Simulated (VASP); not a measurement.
# Mn (Fd-3m) in VASP: notebook, part 2 of 2

VASP 6.6.1. Earlier steps stand in the parts before.

### Step 5. Single point, PBE (15.79 Å³/atom)

This run uses another cell than the first one, of 15.79 Å³/atom.

INCAR reads:

```
SYSTEM = Mn
  ALGO = Normal
  EDIFF = 1E-6
  ENCUT = 520
  GGA = PE
  ISIF = 2
  ISMEAR = -1
  LASPH = .TRUE.
  LCHARG = .TRUE.
  LELF = .TRUE.
  LREAL = .FALSE.
  LVHAR = .TRUE.
  LWAVE = .FALSE.
  NBANDS = 20
  NELM = 100
  PREC = Accurate
  SIGMA = 0.1
```

KPOINTS reads:

```
k-points
0
G
  18 18 18
  0 0 0
```

POSCAR reads:

```
Mn
1.0
    0.0000000000      2.5087416164      2.5087416164
    2.5087416164      0.0000000000      2.5087416164
    2.5087416164      2.5087416164      0.0000000000
Mn
2
Direct
    0.1250000000      0.1250000000      0.1250000000
    0.8750000000      0.8750000000      0.8750000000
```

Potentials or basis: VASP PAW PBE potentials, release 64 (Mn_pv).

On the command line:

```console
$ cat potpaw_PBE.64/Mn_pv/POTCAR > POTCAR
$ mpirun -np 1 vasp_std > vasp.out
```

OUTCAR:

```text
SYSTEM = Mn
   EDIFF = 1E-6
   ENCUT = 520
   GGA = PE
   ISIF = 2
   ISMEAR = -1
   LASPH = .TRUE.
   LREAL = .FALSE.
   NELM = 100
   PREC = Accurate

 ion  position               nearest neighbor table
   1  0.125  0.125  0.125-   2 2.17   2 2.17   2 2.17   2 2.17
   2  0.875  0.875  0.875-   1 2.17   1 2.17   1 2.17   1 2.17

  LATTYP: Found a face centered cubic cell.
 ALAT       =     5.0174832328

  Lattice vectors:

 A1 = (   0.0000000000,   2.5087416164,   2.5087416164)
 A2 = (   2.5087416164,   0.0000000000,   2.5087416164)
 A3 = (   2.5087416164,   2.5087416164,   0.0000000000)

Analysis of symmetry for initial positions (statically):
=====================================================================
 Subroutine PRICEL returns:
 Original cell was already a primitive cell.

 Routine SETGRP: Setting up the symmetry group for a
 face centered cubic supercell.

 Subroutine GETGRP returns: Found 48 space group operations
 (whereof 12 operations were pure point group operations)
 out of a pool of 48 trial point group operations.

The static configuration has the point symmetry D_3d.
 The point group associated with its full space group is O_h .

[... 156 lines left out ...]
  free energy    TOTEN  =       -15.19256414 eV

  energy without entropy =      -15.12442612  energy(sigma->0) =      -15.15849513

 E-fermi :   5.6560     XC(G=0): -11.4864

 val. band max:        5.6544495924   @ k =  -0.2778   0.2778   0.0000
 cond. band min:       5.6626284761   @ k =  -0.3889   0.4444   0.0556
 fundamental gap:      0.0081788837
 Fermi energy:         5.6559735548

 k-point     1 :       0.0000    0.0000    0.0000
  band No.  band energies     occupation
      1     -42.2030      2.00000
      2     -42.2030      2.00000
      3     -42.2030      2.00000
      4     -41.5602      2.00000
      5     -41.5602      2.00000
      6     -41.5602      2.00000
[... 541 lines left out ...]
     19      16.3889      0.00000
     20      18.3158      0.00000

 [... further k-points ...]

------------------------ aborting loop because EDIFF is reached ----------------------------------------

  FORCE on cell =-STRESS in cart. coord.  units (eV):
  Direction    XX          YY          ZZ          XY          YZ          ZX
  --------------------------------------------------------------------------------------
  -------------------------------------------------------------------------------------
  Total       -0.9475501     -0.9475501     -0.9475501      0.0000000      0.0000000     -0.0000000
  in kB      -48.0745191    -48.0745191    -48.0745191      0.0000000      0.0000000     -0.0000000
  external PRESSURE =     -48.0745191 kB  Pullay stress =       0.0000000 kB

 VOLUME and BASIS-vectors are now :
 -----------------------------------------------------------------------------
  energy-cutoff  :      520.00
  volume of cell :       31.58
      direct lattice vectors                 reciprocal lattice vectors
     0.000000000  2.508741616  2.508741616    -0.199303107  0.199303107  0.199303107
     2.508741616  0.000000000  2.508741616     0.199303107 -0.199303107  0.199303107
     2.508741616  2.508741616  0.000000000     0.199303107  0.199303107 -0.199303107

 POSITION                                       TOTAL-FORCE (eV/Angst)
 -----------------------------------------------------------------------------------
      0.62719      0.62719      0.62719        -0.000000     -0.000000     -0.000000
      4.39030      4.39030      4.39030         0.000000      0.000000      0.000000
 -----------------------------------------------------------------------------------
    total drift:                                0.000000      0.000000     -0.000000

  FREE ENERGIE OF THE ION-ELECTRON SYSTEM (eV)
  ---------------------------------------------------
  free  energy   TOTEN  =       -15.1925641355 eV

  energy  without entropy=      -15.1244261152  energy(sigma->0) =      -15.15849513
```

stdout:

```text
POSCAR found type information on POSCAR Mn
 POSCAR found :  1 types and       2 ions
 scaLAPACK will be used
 LDA part: xc-table for (Slater+PW92), standard interpolation
 POSCAR, INCAR and KPOINTS ok, starting setup
 FFT: planning ... GRIDC
 FFT: planning ... GRID_SOFT
 FFT: planning ... GRID
 WAVECAR not read
 entering main loop
```

Wall time 72 s (1 thread of Intel Xeon Platinum 8488C (Sapphire Rapids), shared host); peak memory 0.22 GiB.

Results:

- Free energy: -15.1926 eV
- Pressure: -4.8 GPa
- Band gap on the k mesh: zero (bands 13 and 14 overlap by 0.67 eV)

Caveat: the cell stands under tension; the run has no spin polarisation. Spin polarisation is off, so any magnetic state and its effect on volume and gap are missing.

### Step 6. Single point, PBE (16.40 Å³/atom)

This run uses another cell than the first one, of 16.40 Å³/atom.

INCAR reads:

```
SYSTEM = Mn
ALGO     = Normal         ! electronic algorithm
EDIFF    = 1E-6           ! SCF threshold, eV
ENCUT    = 520            ! plane-wave cutoff, eV
GGA      = PE             ! functional
ISIF     = 2              ! what is computed and relaxed
ISMEAR   = -1             ! smearing method
LASPH    = .True.         ! aspherical terms in the spheres
LCHARG   = .False.        ! write CHGCAR
LREAL    = .False.        ! projectors in reciprocal space
LWAVE    = .False.        ! write WAVECAR
NBANDS   = 20             ! bands
NELM     = 60             ! most SCF steps
PREC     = Accurate       ! precision mode
SIGMA    = 0.1            ! smearing width, eV
```

KPOINTS reads:

```
k-points
0
Gamma
  18 18 18
  0 0 0
```

POSCAR reads:

```
Mn
1.0
    0.0000000000      2.5405012110      2.5405012110
    2.5405012110      0.0000000000      2.5405012110
    2.5405012110      2.5405012110      0.0000000000
Mn
2
Direct
    0.1250000000      0.1250000000      0.1250000000
    0.8750000000      0.8750000000      0.8750000000
```

Potentials or basis: VASP PAW PBE potentials, release 64 (Mn_pv).

On the command line:

```console
$ cat potpaw_PBE.64/Mn_pv/POTCAR > POTCAR
$ mpirun -np 1 vasp_std > vasp.out
```

OUTCAR:

```text
SYSTEM = Mn
   EDIFF = 1E-6
   ENCUT = 520
   GGA = PE
   ISIF = 2
   ISMEAR = -1
   LASPH = .True.
   LREAL = .False.
   NELM = 60
   PREC = Accurate

 ion  position               nearest neighbor table
   1  0.125  0.125  0.125-   2 2.20   2 2.20   2 2.20   2 2.20
   2  0.875  0.875  0.875-   1 2.20   1 2.20   1 2.20   1 2.20

  LATTYP: Found a face centered cubic cell.
 ALAT       =     5.0810024220

  Lattice vectors:

 A1 = (   0.0000000000,   2.5405012110,   2.5405012110)
[... 739 lines left out ...]
------------------------ aborting loop because EDIFF is reached ----------------------------------------

  FORCE on cell =-STRESS in cart. coord.  units (eV):
  Direction    XX          YY          ZZ          XY          YZ          ZX
  --------------------------------------------------------------------------------------
  -------------------------------------------------------------------------------------
  Total       -1.8772920     -1.8772920     -1.8772920     -0.0000000     -0.0000000      0.0000000
  in kB      -91.7179215    -91.7179215    -91.7179215     -0.0000000     -0.0000000      0.0000000
  external PRESSURE =     -91.7179215 kB  Pullay stress =       0.0000000 kB

 VOLUME and BASIS-vectors are now :
 -----------------------------------------------------------------------------
  energy-cutoff  :      520.00
  volume of cell :       32.79
      direct lattice vectors                 reciprocal lattice vectors
     0.000000000  2.540501211  2.540501211    -0.196811557  0.196811557  0.196811557
     2.540501211  0.000000000  2.540501211     0.196811557 -0.196811557  0.196811557
     2.540501211  2.540501211  0.000000000     0.196811557  0.196811557 -0.196811557

 POSITION                                       TOTAL-FORCE (eV/Angst)
 -----------------------------------------------------------------------------------
      0.63513      0.63513      0.63513         0.000000     -0.000000      0.000000
      4.44588      4.44588      4.44588        -0.000000      0.000000     -0.000000
 -----------------------------------------------------------------------------------
    total drift:                                0.000000      0.000000     -0.000000

  FREE ENERGIE OF THE ION-ELECTRON SYSTEM (eV)
  ---------------------------------------------------
  free  energy   TOTEN  =       -15.1393562783 eV

  energy  without entropy=      -15.0686095791  energy(sigma->0) =      -15.10398293
```

stdout:

```text
POSCAR found type information on POSCAR Mn
 POSCAR found :  1 types and       2 ions
 scaLAPACK will be used
 LDA part: xc-table for (Slater+PW92), standard interpolation
 POSCAR, INCAR and KPOINTS ok, starting setup
 FFT: planning ... GRIDC
 FFT: planning ... GRID_SOFT
 FFT: planning ... GRID
 WAVECAR not read
 entering main loop
```

Wall time 91 s (1 thread of Intel Xeon Platinum 8488C (Sapphire Rapids), shared host); peak memory 0.22 GiB.

What came out:

```
Free energy            : -15.1394 eV
Pressure               : -9.2 GPa
Band gap on the k mesh : zero (bands 13 and 14 overlap by 0.65 eV)
```

Caveat: the cell stands under tension; the run has no spin polarisation. Spin polarisation is off, so any magnetic state and its effect on volume and gap are missing.

### Step 7. The runs side by side

```tsv
cell	gap on the mesh (eV)	pressure (GPa)
a = 3.454 Å, angles 60.0°, 2 atoms	none	7.1
a = 3.502 Å, angles 60.0°, 2 atoms	none	0.5
a = 3.548 Å, angles 60.0°, 2 atoms	none	-4.8
a = 3.593 Å, angles 60.0°, 2 atoms	none	-9.2
```

Alike in all rows: task single point; level PBE; potentials or basis VASP PAW PBE potentials, release 64 (Mn_pv); no spin polarisation; k mesh 18 × 18 × 18; cutoff (eV) 520; smearing fermi-dirac 0.1 eV.

Caveats: the run has no spin polarisation; the cell stands under tension (at least some runs); the cell stands under pressure (at least some runs).

Absolute energies hang on the potentials; compare differences alone.

The gap in the log of VASP goes by the Fermi energy; the results here count the filled bands.